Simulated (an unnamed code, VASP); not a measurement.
## SiBr5: VASP beside the unnamed code

INCAR

```
PREC = Accurate
ENCUT = 520
EDIFF = 1E-6
ISMEAR = 0
SIGMA = 0.1
LREAL = F
LASPH = T
NELM = 80
ALGO = Fast
ISIF = 2
LWAVE = F
LCHARG = F
GGA = PE
NBANDS = 28
```

File KPOINTS:

```
regular mesh
0
Gamma
  4 4 4
```

File POSCAR:

```
SiBr5
1.0
    0.0000000000      4.6019111200      4.6019111200
    4.6019111200      0.0000000000      4.6019111200
    4.6019111200      4.6019111200      0.0000000000
Si Br
1 5
Direct
    0.7500000000      0.7500000000      0.7500000000
    0.2500000000      0.2500000000      0.2500000000
    0.8914676800      0.8914676800      0.8914676800
    0.8914676800      0.8914676800      0.3255969600
    0.8914676800      0.3255969600      0.8914676800
    0.3255969600      0.8914676800      0.8914676800
```

Input for the unnamed code:

```yaml
crystal:
  lattice:
    - [0.0, 4.60191112, 4.60191112]
    - [4.60191112, 0.0, 4.60191112]
    - [4.60191112, 4.60191112, 0.0]
  atoms:
    - { symbol: Si, position: [0.75, 0.75, 0.75] }
    - { symbol: Br, position: [0.25, 0.25, 0.25] }
    - { symbol: Br, position: [0.89146768, 0.89146768, 0.89146768] }
    - { symbol: Br, position: [0.89146768, 0.89146768, 0.32559696] }
    - { symbol: Br, position: [0.89146768, 0.32559696, 0.89146768] }
    - { symbol: Br, position: [0.32559696, 0.89146768, 0.89146768] }
basis:
  ecutwfc: 420
kpoints:
  mp_grid: { grid: [4, 4, 4] }
hamiltonian:
  xc: pbe
scf:
  occupations: { method: gaussian, width: 0.1 }
  lower_state_search: "off"
output:
  forces: true
  stress: true
  eigenvalues: true
```

Alike in both runs: task single point; functional PBE; k mesh 4 × 4 × 4; occupations gaussian, width 0.1 eV; no spin polarisation.

|  | VASP | unnamed code |
| --- | --- | --- |
| version | VASP 6.6.1 | unnamed code |
| potentials or method | VASP PAW PBE potentials, release 64 (Si, Br) | scalar-relativistic, plane waves, PAW |
| plane-wave cutoff (eV) | 520 | 420 |
| valence electrons in the cell | 39 | 39 |

|  | VASP | unnamed code | unnamed code less VASP |
| --- | --- | --- | --- |
| gap on the k mesh at the Fermi level (eV) | none | none | - |
| pressure (GPa) | 6.5 | 6.5 | 0.00 |
| rms of the force components (eV/Å) | 1.702 | 1.701 | -0.0003 |

Atom by atom the forces differ by 0.000 eV/Å (rms over components). A gap of «none» marks a metal or a gap that the smearing closes. With one functional, cell and mesh, what is left measures potentials, basis and numerics.

How long it took:

- unnamed code: 8.8 s of wall time on 1 thread of an Intel Xeon at 2.5 GHz (Skylake/Cascade Lake), started by `dft run input.yaml --threads 1 --pin off --max-ram 2560MiB --backend cpu --events-out ev --progress --plain --runs-dir out`.

Each run was timed once on a shared host, so it is rough. A time includes anything else that the run computed. The unnamed code was a development build.
